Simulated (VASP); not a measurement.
# CrI3 (R-3) in VASP: single point with PBE+D3(BJ)+U

Aim: the single point of CrI3 with PBE+D3(BJ)+U.

Program: VASP 6.6.1. These are calculated values, not measurements. Logs are shortened: lines on timing, memory, paths and dates and some standing lists are left out, and cuts for length are marked.

## 1. The cell of the first run

It takes space group R-3 (No. 148, trigonal). The conventional cell has a = 6.852 Å, b = 6.852 Å, c = 19.165 Å, α = 90.00°, β = 90.00°, γ = 120.00°. Cr (site symmetry 3) has 6 I at 2.75 Å within 3.6 Å. Within 3.6 Å of I (site symmetry 1) lie 2 Cr at 2.75 Å.

## 2. Single point, PBE+D3(BJ)+U, collinear spin (32.47 Å³/atom)

INCAR

```
SYSTEM = CrI3
ALGO     = Normal         ! electronic algorithm
EDIFF    = 1E-7           ! SCF threshold, eV
ENCUT    = 520            ! plane-wave cutoff, eV
GGA      = PE             ! functional
ISIF     = 2              ! what is computed and relaxed
ISMEAR   = 0              ! smearing method
ISPIN    = 2              ! spin polarisation
IVDW     = 12             ! dispersion correction
LASPH    = .TRUE.         ! aspherical terms in the spheres
LCHARG   = .FALSE.        ! write CHGCAR
LDAU     = .TRUE.         ! DFT+U
LDAUJ    = 0 0          
LDAUL    = 2 -1           ! shell
LDAUPRINT= 1            
LDAUTYPE = 2            
LDAUU    = 3.7 0          ! U, eV
LMAXMIX  = 4              ! l up to which the mixer works
LORBIT   = 11             ! projections on sites
LREAL    = .FALSE.        ! projectors in reciprocal space
LWAVE    = .FALSE.        ! write WAVECAR
MAGMOM   = 3.8 3.8 -0.19 -0.19 -0.19 -0.19 -0.19 -0.19 ! initial moments
NBANDS   = 47             ! bands
NELM     = 150            ! most SCF steps
PREC     = Accurate       ! precision mode
SIGMA    = 0.05           ! smearing width, eV
```

KPOINTS

```
k-points
0
G
  4 4 4
  0 0 0
```

POSCAR

```
CrI3
1.0
    3.4258372632      1.9779080662      6.3884724463
   -3.4258372632      1.9779080662      6.3884724463
    0.0000000000     -3.9558161321      6.3884724463
Cr I
2 6
Direct
    0.1658322092      0.1658322092      0.1658322092
    0.8341677908      0.8341677908      0.8341677908
    0.7591759326      0.0735048164      0.4199340092
    0.4199340092      0.7591759326      0.0735048164
    0.0735048164      0.4199340092      0.7591759326
    0.5800659908      0.2408240674      0.9264951836
    0.9264951836      0.5800659908      0.2408240674
    0.2408240674      0.9264951836      0.5800659908
```

Potentials or basis: VASP PAW PBE potentials, release 64 (Cr_pv, I).

On the command line:

```console
> cat potpaw_PBE.64/Cr_pv/POTCAR potpaw_PBE.64/I/POTCAR > POTCAR
> mpirun -np 1 vasp_std > vasp.out
```

OUTCAR:

```text
SYSTEM = CrI3
   EDIFF = 1E-7
   ENCUT = 520
   GGA = PE
   ISIF = 2
   ISMEAR = 0
   ISPIN = 2
   IVDW = 12
   LASPH = .TRUE.
   LORBIT = 11
   LREAL = .FALSE.
   NELM = 150
   PREC = Accurate
 IVDW          = 12

 ion  position               nearest neighbor table
   1  0.166  0.166  0.166-   8 2.75   7 2.75   6 2.75   5 2.75   4 2.75   3 2.75
   2  0.834  0.834  0.834-   3 2.75   5 2.75   4 2.75   7 2.75   6 2.75   8 2.75
   3  0.759  0.074  0.420-   2 2.75   1 2.75
   4  0.420  0.759  0.074-   2 2.75   1 2.75
   5  0.074  0.420  0.759-   2 2.75   1 2.75
   6  0.580  0.241  0.926-   1 2.75   2 2.75
   7  0.926  0.580  0.241-   1 2.75   2 2.75
   8  0.241  0.926  0.580-   1 2.75   2 2.75

  LATTYP: Found a trigonal (rhomboedric) cell.
 ALAT       =     7.5140575902
 COS(alpha) =     0.5842670808

  Lattice vectors:

 A1 = (   3.4258372632,   1.9779080662,   6.3884724463)
 A2 = (  -3.4258372632,   1.9779080662,   6.3884724463)
 A3 = (   0.0000000000,  -3.9558161321,   6.3884724463)

Analysis of symmetry for initial positions (statically):
=====================================================================
 Subroutine PRICEL returns:
 Original cell was already a primitive cell.

 Routine SETGRP: Setting up the symmetry group for a
 trigonal (rhombohedral) supercell.

 Subroutine GETGRP returns: Found  6 space group operations
 (whereof  6 operations were pure point group operations)
 out of a pool of 12 trial point group operations.

The static configuration has the point symmetry S_6 .

Analysis of symmetry for dynamics (positions and initial velocities):
=====================================================================
 Subroutine PRICEL returns:
 Original cell was already a primitive cell.

 Routine SETGRP: Setting up the symmetry group for a
 trigonal (rhombohedral) supercell.

 Subroutine GETGRP returns: Found  6 space group operations
 (whereof  6 operations were pure point group operations)
 out of a pool of 12 trial point group operations.

The dynamic configuration has the point symmetry S_6 .

Analysis of structural, dynamic, and magnetic symmetry:
=====================================================================
 Subroutine PRICEL returns:
 Original cell was already a primitive cell.

 Routine SETGRP: Setting up the symmetry group for a
 trigonal (rhombohedral) supercell.

 Subroutine GETGRP returns: Found  6 space group operations
 (whereof  6 operations were pure point group operations)
 out of a pool of 12 trial point group operations.

The overall configuration has the point symmetry S_6 .

 Subroutine INISYM returns: Found  6 space group operations
 (whereof  6 operations are pure point group operations),
 and found     1 'primitive' translations

----------------------------------------------------------------------------------------

                                     Primitive cell

  volume of cell :     259.7294

  direct lattice vectors                    reciprocal lattice vectors
     3.425837263  1.977908066  6.388472446     0.145949723  0.084264112  0.052177314
    -3.425837263  1.977908066  6.388472446    -0.145949723  0.084264112  0.052177314
     0.000000000 -3.955816132  6.388472446     0.000000000 -0.168528224  0.052177314

  length of vectors
     7.514057590  7.514057590  7.514057590     0.176420618  0.176420618  0.176420618

  position of ions in fractional coordinates (direct lattice)
     0.165832209  0.165832209  0.165832209
     0.834167791  0.834167791  0.834167791
     0.759175933  0.073504816  0.419934009
[... 138 lines left out ...]

 occupancies and eigenvectors

  o =  0.0235  v =  0.0000  0.0000  0.0000  0.0000  0.0000  0.0000 -0.0000  1.0000  0.0000  0.0000      0.0000  0.0000  0.0000  0.0000  0.0000  0.0000  0.0000  0.0000  0.0000  0.0000
  o =  0.0243  v =  0.0000  0.0000  0.0000  0.0000  0.0000  0.6039 -0.4257 -0.0000 -0.3839 -0.5539      0.0000  0.0000  0.0000  0.0000  0.0000  0.0000  0.0000  0.0000  0.0000  0.0000
  o =  0.0243  v =  0.0000  0.0000  0.0000  0.0000  0.0000  0.5539 -0.3839 -0.0000  0.4257  0.6039      0.0000  0.0000  0.0000  0.0000  0.0000  0.0000  0.0000  0.0000  0.0000  0.0000
  o =  0.1420  v =  0.0000  0.0000  0.0000  0.0000  0.0000 -0.4437 -0.6298  0.0000  0.5242 -0.3629      0.0000  0.0000  0.0000  0.0000  0.0000  0.0000  0.0000  0.0000  0.0000  0.0000
  o =  0.1420  v =  0.0000  0.0000  0.0000  0.0000  0.0000  0.3629  0.5242 -0.0000  0.6298 -0.4437      0.0000  0.0000  0.0000  0.0000  0.0000  0.0000  0.0000  0.0000  0.0000  0.0000
  o =  0.4526  v =  0.4419  0.6313 -0.0000 -0.5261  0.3596  0.0000  0.0000  0.0000  0.0000  0.0000      0.0000  0.0000  0.0000  0.0000  0.0000  0.0000  0.0000  0.0000  0.0000  0.0000
  o =  0.4526  v =  0.3596  0.5261 -0.0000  0.6313 -0.4419  0.0000  0.0000  0.0000  0.0000  0.0000      0.0000  0.0000  0.0000  0.0000  0.0000  0.0000  0.0000  0.0000  0.0000  0.0000
  o =  0.9183  v =  0.6043 -0.4235  0.0000 -0.3812 -0.5569  0.0000  0.0000  0.0000  0.0000  0.0000      0.0000  0.0000  0.0000  0.0000  0.0000  0.0000  0.0000  0.0000  0.0000  0.0000
  o =  0.9183  v = -0.5569  0.3812 -0.0000 -0.4235 -0.6043  0.0000  0.0000  0.0000  0.0000  0.0000      0.0000  0.0000  0.0000  0.0000  0.0000  0.0000  0.0000  0.0000  0.0000  0.0000
  o =  0.9187  v = -0.0000  0.0000  1.0000 -0.0000 -0.0000  0.0000  0.0000  0.0000  0.0000  0.0000      0.0000  0.0000  0.0000  0.0000  0.0000  0.0000  0.0000  0.0000  0.0000  0.0000

atom =   2  type =  1  l = 2

 onsite density matrix

spin component  1

  0.7672 -0.2181  0.0000  0.0026  0.0000
 -0.2181  0.6038  0.0000 -0.0000  0.0026
  0.0000  0.0000  0.9187 -0.0000 -0.0000
  0.0026 -0.0000 -0.0000  0.6038  0.2181
  0.0000  0.0026 -0.0000  0.2181  0.7672

spin component  2

  0.0630  0.0553 -0.0000 -0.0005 -0.0000
  0.0553  0.1034 -0.0000  0.0000 -0.0005
 -0.0000 -0.0000  0.0235  0.0000 -0.0000
 -0.0005  0.0000  0.0000  0.1034 -0.0553
 -0.0000 -0.0005 -0.0000 -0.0553  0.0630

 occupancies and eigenvectors

  o =  0.0235  v =  0.0000  0.0000  0.0000  0.0000  0.0000  0.0000 -0.0000  1.0000  0.0000  0.0000      0.0000  0.0000  0.0000  0.0000  0.0000  0.0000  0.0000  0.0000  0.0000  0.0000
  o =  0.0243  v =  0.0000  0.0000  0.0000  0.0000  0.0000  0.6036 -0.4255 -0.0000 -0.3841 -0.5542      0.0000  0.0000  0.0000  0.0000  0.0000  0.0000  0.0000  0.0000  0.0000  0.0000
  o =  0.0243  v =  0.0000  0.0000  0.0000  0.0000  0.0000  0.5542 -0.3841 -0.0000  0.4255  0.6036      0.0000  0.0000  0.0000  0.0000  0.0000  0.0000  0.0000  0.0000  0.0000  0.0000
  o =  0.1420  v =  0.0000  0.0000  0.0000  0.0000  0.0000 -0.4437 -0.6299  0.0000  0.5242 -0.3629      0.0000  0.0000  0.0000  0.0000  0.0000  0.0000  0.0000  0.0000  0.0000  0.0000
  o =  0.1420  v =  0.0000  0.0000  0.0000  0.0000  0.0000  0.3629  0.5242 -0.0000  0.6299 -0.4437      0.0000  0.0000  0.0000  0.0000  0.0000  0.0000  0.0000  0.0000  0.0000  0.0000
  o =  0.4526  v =  0.4419  0.6313 -0.0000 -0.5261  0.3596  0.0000  0.0000  0.0000  0.0000  0.0000      0.0000  0.0000  0.0000  0.0000  0.0000  0.0000  0.0000  0.0000  0.0000  0.0000
  o =  0.4526  v =  0.3596  0.5261 -0.0000  0.6313 -0.4419  0.0000  0.0000  0.0000  0.0000  0.0000      0.0000  0.0000  0.0000  0.0000  0.0000  0.0000  0.0000  0.0000  0.0000  0.0000
  o =  0.9183  v =  0.6043 -0.4235  0.0000 -0.3812 -0.5569  0.0000  0.0000  0.0000  0.0000  0.0000      0.0000  0.0000  0.0000  0.0000  0.0000  0.0000  0.0000  0.0000  0.0000  0.0000
  o =  0.9183  v = -0.5569  0.3812 -0.0000 -0.4235 -0.6043  0.0000  0.0000  0.0000  0.0000  0.0000      0.0000  0.0000  0.0000  0.0000  0.0000  0.0000  0.0000  0.0000  0.0000  0.0000
  o =  0.9187  v = -0.0000  0.0000  1.0000 -0.0000 -0.0000  0.0000  0.0000  0.0000  0.0000  0.0000      0.0000  0.0000  0.0000  0.0000  0.0000  0.0000  0.0000  0.0000  0.0000  0.0000

 number of electron      66.0000008 magnetization       5.9999977

 Free energy of the ion-electron system (eV)
  ---------------------------------------------------
  ext. energy  EPLUGINS =         0.00000000
  ---------------------------------------------------
  free energy    TOTEN  =       -27.18321171 eV

  energy without entropy =      -27.18321171  energy(sigma->0) =      -27.18321171

 E-fermi :   4.4327     XC(G=0):  -8.9169

 val. band max:        4.2169902188   @ k =   0.0000   0.0000   0.0000
 cond. band min:       4.9214377732   @ k =   0.5000   0.5000   0.5000
 fundamental gap:      0.7044475544
 Fermi energy:         4.4327062438

 spin component 1

 k-point     1 :       0.0000    0.0000    0.0000
  band No.  band energies     occupation
      1     -40.3043      1.00000
      2     -40.3035      1.00000
      3     -40.3000      1.00000
      4     -40.3000      1.00000
      5     -40.2974      1.00000
      6     -40.2974      1.00000
[... 661 lines left out ...]
     44       9.6556      0.00000
     45       9.6896      0.00000
 Fermi energy:         4.4327062438

 spin component 2

 k-point     1 :       0.0000    0.0000    0.0000
  band No.  band energies     occupation
      1     -36.9297      1.00000
      2     -36.9285      1.00000
      3     -36.9142      1.00000
      4     -36.9142      1.00000
      5     -36.9108      1.00000
      6     -36.9108      1.00000
[... 661 lines left out ...]
     44      10.9517      0.00000
     45      11.6610      0.00000
 [bands above 45 left out]

------------------------ aborting loop because EDIFF is reached ----------------------------------------

 Edisp (eV)   -3.02771

 E8    (eV) :    -1.3533

  FORCE on cell =-STRESS in cart. coord.  units (eV):
  Direction    XX          YY          ZZ          XY          YZ          ZX
  --------------------------------------------------------------------------------------
  -------------------------------------------------------------------------------------
  Total       0.77214     0.77214     1.13121    -0.00000     0.00000    -0.00000
  in kB       4.76304     4.76304     6.97802    -0.00000     0.00000    -0.00000
  external pressure =        5.50 kB  Pullay stress =        0.00 kB

 VOLUME and BASIS-vectors are now :
 -----------------------------------------------------------------------------
  energy-cutoff  :      520.00
  volume of cell :      259.73
      direct lattice vectors                 reciprocal lattice vectors
     3.425837263  1.977908066  6.388472446     0.145949723  0.084264112  0.052177314
    -3.425837263  1.977908066  6.388472446    -0.145949723  0.084264112  0.052177314
     0.000000000 -3.955816132  6.388472446     0.000000000 -0.168528224  0.052177314

 POSITION                                       TOTAL-FORCE (eV/Angst)
 -----------------------------------------------------------------------------------
      0.00000      0.00000      3.17824         0.000000      0.000000      0.010716
      0.00000      0.00000     15.98717         0.000000     -0.000000     -0.010716
      2.34900     -0.01422      8.00229         0.035788      0.002437      0.037085
     -1.16219      2.04140      8.00229        -0.020005      0.029775      0.037085
     -1.18681     -2.02718      8.00229        -0.015784     -0.032212      0.037085
      1.16219     -2.04140     11.16312         0.020005     -0.029775     -0.037085
      1.18681      2.02718     11.16312         0.015784      0.032212     -0.037085
     -2.34900      0.01422     11.16312        -0.035788     -0.002437     -0.037085
 -----------------------------------------------------------------------------------
    total drift:                               -0.000000     -0.000000      0.000000

  FREE ENERGIE OF THE ION-ELECTRON SYSTEM (eV)
  ---------------------------------------------------
  free  energy   TOTEN  =       -30.2109255107 eV

  energy  without entropy=      -30.2109255107  energy(sigma->0) =      -30.21092551

 total charge

# of ion       s       p       d       tot
------------------------------------------
    1        0.247   6.211   3.996  10.454
    2        0.247   6.211   3.996  10.454
    3        1.516   2.775   0.022   4.313
    4        1.516   2.775   0.022   4.313
    5        1.516   2.775   0.022   4.313
    6        1.516   2.775   0.022   4.313
    7        1.516   2.775   0.022   4.313
    8        1.516   2.775   0.022   4.313
--------------------------------------------------
tot          9.589  29.071   8.125  46.785

 magnetization (x)

# of ion       s       p       d       tot
------------------------------------------
    1        0.041   0.037   3.295   3.373
    2        0.041   0.037   3.295   3.373
    3       -0.003  -0.141   0.004  -0.141
    4       -0.003  -0.141   0.004  -0.141
    5       -0.003  -0.141   0.004  -0.141
    6       -0.003  -0.141   0.004  -0.141
    7       -0.003  -0.141   0.004  -0.141
    8       -0.003  -0.141   0.004  -0.141
--------------------------------------------------
tot          0.063  -0.773   6.611   5.901
```

It took 18 min on 1 thread of Intel Xeon (Emerald Rapids), shared host; peak memory 0.69 GiB.

Results:

```yaml
Free_energy: -30.2109 eV
Pressure: 0.6 GPa
Largest_force: 0.052 eV/Å
Band_gap_on_the_k_mesh: 0.70 eV (least direct gap 1.03 eV)
Net_moment: 6.00 μB per cell
Site_moments: Cr +3.37; I -0.14 μB
Valence_electrons_inside_the_program's_atomic_spheres: Cr 10.45; I 4.31
Dispersion_energy_per_atom: -0.378 eV
```

Forces on the atoms (eV/Å):
```
Cr   0.000  0.000  0.011
Cr   0.000  0.000 -0.011
I    0.036  0.002  0.037
I   -0.020  0.030  0.037
I   -0.016 -0.032  0.037
I    0.020 -0.030 -0.037
I    0.016  0.032 -0.037
I   -0.036 -0.002 -0.037
```

Eigenvalues of the final occupation matrices:
```csv
site,spin,trace,eigenvalues
site 1 d,1,3.66,0.45 0.45 0.92 0.92 0.92
site 1 d,2,0.36,0.02 0.02 0.02 0.14 0.14
site 2 d,1,3.66,0.45 0.45 0.92 0.92 0.92
site 2 d,2,0.36,0.02 0.02 0.02 0.14 0.14
```

Caveat: spin-orbit coupling is left out, which moves the levels of the heavy elements. A k mesh can miss the band edges.
